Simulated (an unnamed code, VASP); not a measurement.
# Si2B3 in VASP and in the unnamed code

The input INCAR:

```
SYSTEM = Si2B3
  PREC = Accurate
  ENCUT = 500
  EDIFF = 1E-7
  ISMEAR = 0
  SIGMA = 0.1
  LREAL = .False.
  LASPH = .True.
  NELM = 120
  ALGO = Normal
  ISIF = 3
  LWAVE = .False.
  LCHARG = .False.
  GGA = PE
  IBRION = 2
  NSW = 100
  EDIFFG = -0.01
  GGA_COMPAT = .False.
  NELMIN = 4
```

Contents of KPOINTS:

```
Automatic mesh
0
Gamma
  12 12 6
  0 0 0
```

POSCAR

```
Si2B3
1.0
    2.6531082982     -1.5458143184      0.0000000000
    2.6531082982      1.5458143184      0.0000000000
   -0.4647102781      0.0000000000      5.8137257765
Si B
2 3
Direct
    0.3532295841      0.3532295841      0.6871436192
    0.6467704159      0.6467704159      0.3128563808
    0.0000000000      0.0000000000      0.5000000000
    0.6675639512      0.6675639512      0.9755508655
    0.3324360488      0.3324360488      0.0244491345
```

Input for the unnamed code:

```yaml
crystal:
  lattice:
    - [2.6531082982, -1.5458143184, 0.0]
    - [2.6531082982, 1.5458143184, 0.0]
    - [-0.4647102781, 0.0, 5.8137257765]
  atoms:
    - { symbol: Si, position: [0.3532295841, 0.3532295841, 0.6871436192] }
    - { symbol: Si, position: [0.6467704159, 0.6467704159, 0.3128563808] }
    - { symbol: B, position: [0.0, 0.0, 0.5] }
    - { symbol: B, position: [0.6675639512, 0.6675639512, 0.9755508655] }
    - { symbol: B, position: [0.3324360488, 0.3324360488, 0.0244491345] }
basis:
  ecutwfc: 420
kpoints:
  mp_grid: { grid: [12, 12, 6] }
hamiltonian:
  xc: pbe
scf:
  occupations: { method: gaussian, width: 0.1 }
output:
  forces: true
  stress: true
  eigenvalues: true
relax:
  adjacent_minimum: "off"
  f_tol: 0.01
  max_steps: 80
  cell: { stress_tol: 0.05 }
```

Change from the starting cell: the structure that the rattled cell fell into.

Alike in both runs: task relaxation of cell and atoms; functional PBE; k mesh 12 × 12 × 6; occupations gaussian, width 0.1 eV; no spin polarisation.

|  | VASP | unnamed code |
| --- | --- | --- |
| version | VASP 6.6.1 | unnamed code |
| potentials or method | VASP PAW PBE potentials, release 64 (Si, B) | scalar-relativistic, plane waves, PAW |
| plane-wave cutoff (eV) | 500 | 420 |
| valence electrons in the cell | 17 | 17 |

The unnamed code gave:

- gap on the k mesh at the Fermi level, each at its own relaxed structure (eV): none
- relaxed volume (Å³/atom): 9.61
- relaxed length of the cell vector where the two differ most in proportion (Å): 3.076

**Question.** What did VASP give for the same quantities?

**Answer.** gap on the k mesh at the Fermi level, each at its own relaxed structure (eV): none; relaxed volume (Å³/atom): 9.62; relaxed length of the cell vector where the two differ most in proportion (Å): 3.078.

A gap of «none» marks a metal or a gap that the smearing closes.

Cost of the runs:

- unnamed code: 197 s of wall time on 1 thread of an Intel Xeon at 2.5 GHz (Skylake/Cascade Lake), started by `dft run input.yaml --threads 1 --pin off --max-ram 2560MiB --backend cpu --events-out ev --progress --plain --runs-dir out`.

Each run was timed once on a shared host, so it is rough. The unnamed code's time covers its whole relaxation, of 11 steps. The unnamed code was a development build. These times show the scale of the cost.
